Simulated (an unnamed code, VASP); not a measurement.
## K2S: VASP beside the unnamed code

```
S K
1.0
     0.00000    3.70276    3.70276
     3.70276    0.00000    3.70276
     3.70276    3.70276    0.00000
S K
1 2
Direct
  0.00000 0.00000 0.00000
  0.25000 0.25000 0.25000
  0.75000 0.75000 0.75000
```

Alike in both runs: task single point; functional HSE06; k mesh 4 × 4 × 4; no spin polarisation.

|  | VASP | unnamed code |
| --- | --- | --- |
| version | VASP 6.6.1 | unnamed code |
| potentials or method | VASP PAW PBE potentials, release 64 (S, K_sv) | plane waves |
| plane-wave cutoff (eV) | 400 | 420 |
| occupations | gaussian, width 0.01 eV | fixed |
| valence electrons in the cell | 24 | 24 |

|  | VASP | unnamed code | unnamed code less VASP |
| --- | --- | --- | --- |
| gap on the k mesh at the Fermi level (eV) | 3.31 | 3.31 | +0.004 |
| pressure (GPa) | 0.2 | 0.1 | -0.07 |

The unnamed code's warnings: stress exchange threshold loose, stress scf threshold loose.

Cost of the runs:

|  | VASP | unnamed code |
| --- | --- | --- |
| wall time | not given | 6.2 s |
| run on | 1 core | 4 threads |
| processor | AMD EPYC 7R13 (Zen 3) | not recorded |
| launch command | `mpirun -np 1 vasp_std > vasp.out` | `dft run input.yaml --threads 4 --pin off --max-ram 3686MiB --backend cpu --events-out ev --progress --plain --runs-dir out` |

Each run was timed once on a shared host, so it is rough. A time includes anything else that the run computed. The unnamed code was a development build.
